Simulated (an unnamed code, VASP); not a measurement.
# One calculation of MnHg, two programs

```
Mn Hg
1.0
     3.31500    0.00000    3.31500
     0.00000    3.31500    3.31500
     0.00000    0.00000    6.63000
Mn Hg
2 2
Cartesian
  1.6575 1.6575 8.2875
  1.6575 1.6575 4.9725
  0.0000 0.0000 0.0000
  0.0000 0.0000 3.3150
```

Alike in both runs: task single point; functional PBEsol; k mesh 12 × 12 × 6; occupations gaussian, width 0.1 eV; collinear spin.

```csv
,VASP,unnamed code
version,VASP 6.6.1,unnamed code
potentials or method,"VASP PAW PBE potentials, release 64 (Mn_pv, Hg)","scalar-relativistic, plane waves, PAW"
plane-wave cutoff (eV),520,420
valence electrons in the cell,50,70
```

VASP gave:

* gap on the k mesh at the Fermi level (eV): none
* pressure (GPa): -5.8
* net moment per atom (μB): 0.00
* size of the moment on the site where the two differ most (μB): 3.82

**Question.** What did the unnamed code give for the same quantities?

**Answer.** gap on the k mesh at the Fermi level (eV): none; pressure (GPa): -6.4; net moment per atom (μB): 0.00; size of the moment on the site where the two differ most (μB): 3.88.

VASP's potentials were made for PBE, not for PBEsol. Site moments also hang on the region over which each program counts them. A gap of «none» marks a metal or a gap that the smearing closes. With one functional, cell and mesh, what is left measures potentials, basis and numerics. VASP's potentials hold 50 valence electrons a cell and the unnamed code's 70, so a difference there can come from the potentials and not from the codes.

Neither program's run includes spin-orbit coupling.

How long it took:

- unnamed code: 13 s of wall time on 1 thread of an Intel Xeon 6975P-C (Granite Rapids), started by `dft run input.yaml --threads 1 --pin off --max-ram 2560MiB --backend cpu --events-out ev --progress --plain --runs-dir out`.

Each time is that of a single run on a shared host, so it is rough. A time includes anything else that the run computed. The unnamed code was a development build. These times show the scale of the cost.
